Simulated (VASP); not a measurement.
Set up this calculation in VASP 6.6.1, as the native input.

| Property | Result |
| --- | --- |
| Task | single point |
| Functional | PBEsol |
| Potentials or basis | VASP PAW PBE potentials, release 64 (In_d, As) |
| Cutoff | 500 eV |
| k mesh | 12 × 12 × 12 |
| Occupations | gaussian, width 0.1 eV |
| Spin | no spin polarisation |
| Dipole correction | no |
| Further INCAR settings | ALGO = Normal; EDIFF = 1e-06; NBANDS = 16 |

The structure of InAs lies in POSCAR:

```
InAs
1.0
    0.0000000000      3.0435759578      3.0435759578
    3.0435759578      0.0000000000      3.0435759578
    3.0435759578      3.0435759578      0.0000000000
In As
1 1
Direct
    0.0000000000      0.0000000000      0.0000000000
    0.2500000000      0.2500000000      0.2500000000
```

The input as run:

INCAR

```
  ALGO = Normal
  EDIFF = 1E-6
  ENCUT = 500
  GGA = PS
  GGA_COMPAT = False
  ISIF = 2
  ISMEAR = 0
  LASPH = True
  LCHARG = False
  LREAL = False
  LWAVE = False
  NBANDS = 16
  NELM = 120
  PREC = Accurate
  SIGMA = 0.1
```

KPOINTS

```
k-points
0
Gamma
  12 12 12
```

Potentials or basis: VASP PAW PBE potentials, release 64 (In_d, As).

The run is started by

```bash
$ cat potpaw_PBE.64/In_d/POTCAR potpaw_PBE.64/As/POTCAR > POTCAR
$ mpirun -np 1 vasp_std > vasp.out
```

It gave:

| Property | Result |
| --- | --- |
| Pressure | 0.1 GPa |
| Band gap on the k mesh | zero (filled and empty bands touch) |

Caveat: semilocal functionals underestimate gaps, and a narrow one can read as zero; the PAW data sets were made with another functional, which shifts forces and pressure a little; spin-orbit coupling is left out, which moves the levels of the heavy elements.

Wall time 26 s on 1 thread of Intel Xeon 8481C, on a shared host, peak memory 0.22 GiB.
